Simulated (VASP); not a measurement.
# Ti (P-1) in VASP: single point with LDA

Aim: the single point of Ti with LDA.

All numbers are computed with VASP 6.6.1; they aren't measurements. Logs are shortened: lines on timing, memory, paths and dates and some standing lists are left out, and cuts for length are marked.

## (1) The cell of the first run

The typed cell holds 4 atoms: a = 2.741 Å, b = 2.741 Å, c = 9.045 Å, α = 82.26°, β = 90.00°, γ = 109.47°.

## (2) Single point, LDA (the part above a cut slid along it)

Input file INCAR:

```
PREC = Accurate
ENCUT = 520
EDIFF = 1E-6
ISMEAR = 0
SIGMA = 0.15
LREAL = F
LASPH = T
NELM = 80
ALGO = Fast
ISIF = 2
LWAVE = F
LCHARG = F
NBANDS = 32
```

Input file KPOINTS:

```
Automatic mesh
0
Gamma
  17 17 5
```

Input file POSCAR:

```
Ti
1.0
   -1.5825035764      1.5825035764     -1.5825035764
   -1.5825035764     -1.5825035764      1.5825035764
   -1.0550023843      5.8025131134      6.8575154976
Ti
4
Direct
   -0.1458333333     -0.4375000000      0.8750000000
    0.4791666667      0.4375000000      0.1250000000
   -0.0625000000     -0.1875000000      0.3750000000
    0.3958333333      0.1875000000      0.6250000000
```

Potentials or basis: VASP PAW LDA potentials, release 64 (Ti_sv).

Run with:

```console
> cat potpaw_LDA.64/Ti_sv/POTCAR > POTCAR
> mpirun -np 1 vasp_std > vasp.out
```

OUTCAR:

```text
PREC = Accurate
   ENCUT = 520
   EDIFF = 1E-6
   ISMEAR = 0
   LREAL = F
   LASPH = T
   NELM = 80
   ISIF = 2

 ion  position               nearest neighbor table
   1  0.854  0.562  0.875-   2 2.42   4 2.74   4 2.74   2 2.89
   2  0.479  0.438  0.125-   1 2.42   3 2.74   3 2.74   1 2.89
   3  0.938  0.812  0.375-   2 2.74   4 2.74   2 2.74   4 2.74
   4  0.396  0.188  0.625-   1 2.74   3 2.74   3 2.74   1 2.74

  LATTYP: Found a triclinic cell.
 ALAT       =     4.4759960405
 B/A-ratio  =     0.6123724357
 C/A-ratio  =     2.2638462845
 COS(alpha) =     0.0300556545
 COS(beta)  =     0.2944840695
 COS(gamma) =     0.8164965809

  Lattice vectors:

 A1 = (   0.0000000000,   3.1650071528,  -3.1650071528)
 A2 = (   1.5825035764,   1.5825035764,  -1.5825035764)
 A3 = (  -3.6925083449,  -4.2200095370,  -8.4400190740)

Analysis of symmetry for initial positions (statically):
=====================================================================
 Subroutine PRICEL returns:
 Original cell was already a primitive cell.

 Routine SETGRP: Setting up the symmetry group for a
 triclinic supercell.

 Subroutine GETGRP returns: Found  2 space group operations
 (whereof  1 operations were pure point group operations)
 out of a pool of  2 trial point group operations.

The static configuration has the point symmetry C_1 .
 The point group associated with its full space group is S_2 .

Analysis of symmetry for dynamics (positions and initial velocities):
=====================================================================
 Subroutine PRICEL returns:
 Original cell was already a primitive cell.

 Routine SETGRP: Setting up the symmetry group for a
 triclinic supercell.

 Subroutine GETGRP returns: Found  2 space group operations
 (whereof  1 operations were pure point group operations)
 out of a pool of  2 trial point group operations.

The dynamic configuration has the point symmetry C_1 .
 The point group associated with its full space group is S_2 .

 Subroutine INISYM returns: Found  2 space group operations
 (whereof  1 operations are pure point group operations),
 and found     1 'primitive' translations

----------------------------------------------------------------------------------------

                                     Primitive cell

  volume of cell :      63.4095

  direct lattice vectors                    reciprocal lattice vectors
    -1.582503576  1.582503576 -1.582503576    -0.315955052  0.144812732 -0.171142320
    -1.582503576 -1.582503576  1.582503576    -0.315955052 -0.197471908  0.118483145
    -1.055002384  5.802513113  6.857515498     0.000000000  0.078988763  0.078988763

  length of vectors
     2.740976597  2.740976597  9.044761316     0.387411946  0.390974430  0.111706980

  position of ions in fractional coordinates (direct lattice)
     0.854166667  0.562500000  0.875000000
     0.479166667  0.437500000  0.125000000
     0.937500000  0.812500000  0.375000000
     0.395833333  0.187500000  0.625000000

  ion indices of the primitive-cell ions
   primitive index   ion index
                 1           1
                 2           2
                 3           3
                 4           4

----------------------------------------------------------------------------------------

 KPOINTS: Automatic mesh

Automatic generation of k-mesh.
 Grid dimensions read from file:
 generate k-points for:   17   17    5

 Generating k-lattice:

  Cartesian coordinates                     Fractional coordinates (reciprocal lattice)
    -0.018585591  0.008518396 -0.010067195     0.058823529 -0.000000000  0.000000000
    -0.018585591 -0.011615995  0.006969597    -0.000000000  0.058823529  0.000000000
     0.000000000  0.015797753  0.015797753     0.000000000  0.000000000  0.200000000

  Length of vectors
     0.022788938  0.022998496  0.022341396

  Shift w.r.t. Gamma in fractional coordinates (k-lattice)
     0.000000000  0.000000000  0.000000000

 Subroutine IBZKPT returns following result:
 ===========================================

 Found    723 irreducible k-points:

 Following reciprocal coordinates:
            Coordinates               Weight
  0.000000  0.000000  0.000000      1.000000
  0.058824  0.000000 -0.000000      2.000000
  0.117647  0.000000 -0.000000      2.000000
  0.176471  0.000000 -0.000000      2.000000
  0.235294  0.000000 -0.000000      2.000000
  0.294118 -0.000000 -0.000000      2.000000
[... 16 lines left out ...]
 -0.235294  0.058824  0.000000      2.000000
 -0.176471  0.058824  0.000000      2.000000
 [... further k-points ...]
   k-points           NKPTS =    723   k-points in BZ     NKDIM =    723   number of bands    NBANDS=     32
   number of dos      NEDOS =    301   number of ions     NIONS =      4
   total plane-waves  NPLWV =  28000
   dimension x,y,z NGX =    20 NGY =   20 NGZ =   70
   dimension x,y,z NGXF=    40 NGYF=   40 NGZF=  140
   ions per type =               4
   NGX,Y,Z   is equivalent  to a cutoff of  12.13, 12.13, 12.87 a.u.
   NGXF,Y,Z  is equivalent  to a cutoff of  24.26, 24.26, 25.73 a.u.
 SYSTEM =  unknown system
   PREC   = accura    normal or accurate (medium, high low for compatibility)
   ISTART =      0    job   : 0-new  1-cont  2-samecut
   ICHARG =      2    charge: 1-file 2-atom 10-const
   ISPIN  =      1    spin polarized calculation?
   LNONCOLLINEAR =      F non collinear calculations
   LSORBIT =      F    spin-orbit coupling
   LASPH  =      T    aspherical Exc in radial PAW
   ENCUT  =  520.0 eV  38.22 Ry    6.18 a.u.   5.10  5.10 16.82*2*pi/ulx,y,z
   NELM   =     80;   NELMIN=  2; NELMDL= -5     # of ELM steps
   EDIFF  = 0.1E-05   stopping-criterion for ELM
   LREAL  =      F    real-space projection
   EDIFFG = 0.1E-04   stopping-criterion for IOM
   NSW    =      0    number of steps for IOM
   IBRION =     -1    ionic relax: 0-MD 1-quasi-New 2-CG
   NFREE  =      0    steps in history (QN), initial steepest desc. (CG)
   ISIF   =      2    stress and relaxation
   ISYM   =      2    0-nonsym 1-usesym 2-fastsym
   POTIM  = 0.5000    time-step for ionic-motion
   TEBEG  =    0.0;   TEEND  =   0.0 temperature during run
   PSTRESS=    0.0 pullay stress
   NELECT =      48.0000    total number of electrons
   NUPDOWN=      -1.0000    fix difference up-down
   EMIN   =  10.00;   EMAX   =-10.00  energy-range for DOS
   EFERMI =   0.00;   METHOD = LEGACY
   ISMEAR =     0;   SIGMA  =   0.15  broadening in eV -4-tet -1-fermi 0-gaus
   EFERMI_NEDOS =   21; number of points for ismear=-14 and -15
   IALGO  =     68    algorithm
   IMIX   =      4    mixing-type and parameters
     AMIX     =   0.40;   BMIX     =  1.00
     AMIX_MAG =   1.60;   BMIX_MAG =  1.00
  volume/ion in A,a.u.               =      15.85       106.98
  Fermi-wavevector in a.u.,A,eV,Ry     =   1.492006  2.819482 30.287680  2.226082
  Thomas-Fermi vector in A             =   2.604589
   LORBIT       =      0    0 simple, 1 ext, 2 COOP (PROOUT), +10 PAW based schemes
   GGA     = CA    functional components
   LHFCALC =     F    Hartree Fock is set to
   AEXX    =    0.0000 exact exchange contribution
   IVDW    =     0    specifies the selected vdW correction
   LEPSILON=     F    determine dielectric tensor
   LRPA    =     F    only Hartree local field effects (RPA)
 non-spin polarized calculation
 RMM-DIIS sequential band-by-band and
 Gauss-broadening in eV      SIGMA  =   0.15
  energy-cutoff  :      520.00
  volume of cell :       63.41
 maximum number of plane-waves:      1730
   NGX = 11   NGY = 11   NGZ = 33

 number of electron      47.9999982 magnetization

 Free energy of the ion-electron system (eV)
  ---------------------------------------------------
  ext. energy  EPLUGINS =         0.00000000
  ---------------------------------------------------
  free energy    TOTEN  =       -33.69764979 eV

  energy without entropy =      -33.61349466  energy(sigma->0) =      -33.65557222

 E-fermi :   8.8122     XC(G=0): -12.2111

 val. band max:        8.8116327270   @ k =   0.1176  -0.1176   0.4000
 cond. band min:       8.8123739054   @ k =  -0.4706  -0.3529   0.2000
 fundamental gap:      0.0007411784
 Fermi energy:         8.8121672778

 k-point     1 :       0.0000    0.0000    0.0000
  band No.  band energies     occupation
      1     -46.8778      2.00000
      2     -46.7761      2.00000
      3     -46.7421      2.00000
      4     -46.6256      2.00000
      5     -24.0340      2.00000
      6     -23.5268      2.00000
[... 24 lines left out ...]
     31      11.4837      0.00000
     32      11.4974      0.00000

 k-point     2 :       0.0588    0.0000   -0.0000
  band No.  band energies     occupation
      1     -46.8729      2.00000
      2     -46.7730      2.00000
      3     -46.7385      2.00000
      4     -46.6238      2.00000
      5     -24.0253      2.00000
      6     -23.5338      2.00000
[... 24 lines left out ...]
     31      11.4296      0.00000
     32      11.4953      0.00000

 k-point     3 :       0.1176    0.0000   -0.0000
  band No.  band energies     occupation
      1     -46.8585      2.00000
      2     -46.7643      2.00000
      3     -46.7281      2.00000
      4     -46.6186      2.00000
      5     -24.0006      2.00000
      6     -23.5546      2.00000
[... 24 lines left out ...]
     31      11.3882      0.00000
     32      11.4787      0.00000

 k-point     4 :       0.1765    0.0000   -0.0000
  band No.  band energies     occupation
      1     -46.8363      2.00000
      2     -46.7509      2.00000
      3     -46.7127      2.00000
      4     -46.6110      2.00000
      5     -23.9648      2.00000
      6     -23.5882      2.00000
[... 654 lines left out ...]
     31      11.4485      0.00000
     32      11.5749      0.00000

 k-point    23 :      -0.2353    0.0588    0.0000
  band No.  band energies     occupation
      1     -46.8136      2.00000
      2     -46.7319      2.00000
      3     -46.6963      2.00000
      4     -46.5984      2.00000
      5     -23.9402      2.00000
      6     -23.5999      2.00000
[... 24 lines left out ...]
     31      11.2033      0.00000
     32      11.2738      0.00000

 k-point    24 :      -0.1765    0.0588    0.0000
  band No.  band energies     occupation
      1     -46.8395      2.00000
      2     -46.7482      2.00000
      3     -46.7140      2.00000
      4     -46.6075      2.00000
      5     -23.9762      2.00000
      6     -23.5560      2.00000
[... 24 lines left out ...]
     31      11.0588      0.00000
     32      11.1886      0.00000

 [... further k-points ...]

------------------------ aborting loop because EDIFF is reached ----------------------------------------

  FORCE on cell =-STRESS in cart. coord.  units (eV):
  Direction    XX          YY          ZZ          XY          YZ          ZX
  --------------------------------------------------------------------------------------
  -------------------------------------------------------------------------------------
  Total       -1.1855192      0.2998009      0.7416024      0.3932527     -0.4265718      0.5160749
  in kB      -29.9547084      7.5751179     18.7381885      9.9363793    -10.7782601     13.0397482
  external PRESSURE =      -1.2138007 kB  Pullay stress =       0.0000000 kB

 VOLUME and BASIS-vectors are now :
 -----------------------------------------------------------------------------
  energy-cutoff  :      520.00
  volume of cell :       63.41
      direct lattice vectors                 reciprocal lattice vectors
    -1.582503576  1.582503576 -1.582503576    -0.315955052  0.144812732 -0.171142320
    -1.582503576 -1.582503576  1.582503576    -0.315955052 -0.197471908  0.118483145
    -1.055002384  5.802513113  6.857515498     0.000000000  0.078988763  0.078988763

 POSITION                                       TOTAL-FORCE (eV/Angst)
 -----------------------------------------------------------------------------------
     -3.16501      5.53876      5.53876        -0.278648     -0.200078     -0.578931
     -1.58250      0.79125      0.79125         0.278648      0.200078      0.578931
     -3.16501      2.37376      2.37376        -0.033764     -0.089287     -0.158649
     -1.58250      3.95626      3.95626         0.033764      0.089287      0.158649
 -----------------------------------------------------------------------------------
    total drift:                               -0.000028      0.000017     -0.000017

  FREE ENERGIE OF THE ION-ELECTRON SYSTEM (eV)
  ---------------------------------------------------
  free  energy   TOTEN  =       -33.6976497852 eV

  energy  without entropy=      -33.6134946629  energy(sigma->0) =      -33.65557222
```

Run time: 87 min. Hardware: 1 thread of Oxide Virtual Turin-like, shared host; peak memory 0.93 GiB.

Results:

| Item | Value |
| --- | --- |
| Free energy | -33.6976 eV |
| Pressure | -0.1 GPa |
| Largest force | 0.673 eV/Å |
| Band gap on the k mesh | zero (bands 24 and 25 overlap by 1.01 eV) |

Forces on the atoms (eV/Å):
```
Ti  -0.279 -0.200 -0.579
Ti   0.279  0.200  0.579
Ti  -0.034 -0.089 -0.159
Ti   0.034  0.089  0.159
```

Stress tensor (GPa, compression positive):
```
-3.00  0.99  1.30
 0.99  0.76 -1.08
 1.30 -1.08  1.87
```

Caveat: the cell differs from its parent crystal (the part above a cut slid along it).
